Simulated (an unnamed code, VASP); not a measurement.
# Cl in VASP and in the unnamed code

```
Cl
1.0
     0.00000    3.20866    3.20866
     3.20866    0.00000    3.20866
     3.20866    3.20866    0.00000
Cl
2
Cartesian
  0.0000 0.0000 0.0000
  1.6043 1.6043 1.6043
```

Change from the starting cell: volume scaled by 0.975.

Alike in both runs: task single point; functional PBE; k mesh 14 × 14 × 14; occupations fermi-dirac, width 0.08 eV; no spin polarisation.

|  | VASP | unnamed code |
| --- | --- | --- |
| version | VASP 6.6.1 | unnamed code |
| potentials or method | VASP PAW PBE potentials, release 64 (Cl), cutoff 520 eV | all-electron LAPW, scalar-relativistic |

```csv
,VASP,unnamed code,unnamed code less VASP
pressure (GPa),0.4,0.5,+0.07
```

The unnamed code ran all-electron here, and VASP with PAW potentials.

Cost of the runs:

- unnamed code: 15 s of wall time on 1 thread of an Intel Xeon Platinum 8259CL (Skylake/Cascade Lake), started by `dft run input.yaml --threads 1 --pin off --max-ram 2048MiB --backend cpu --events-out ev --progress --plain --runs-dir out`.

Each run was timed once on a host shared with other jobs, which can slow it. A time includes anything else that the run computed. The unnamed code was a development build.
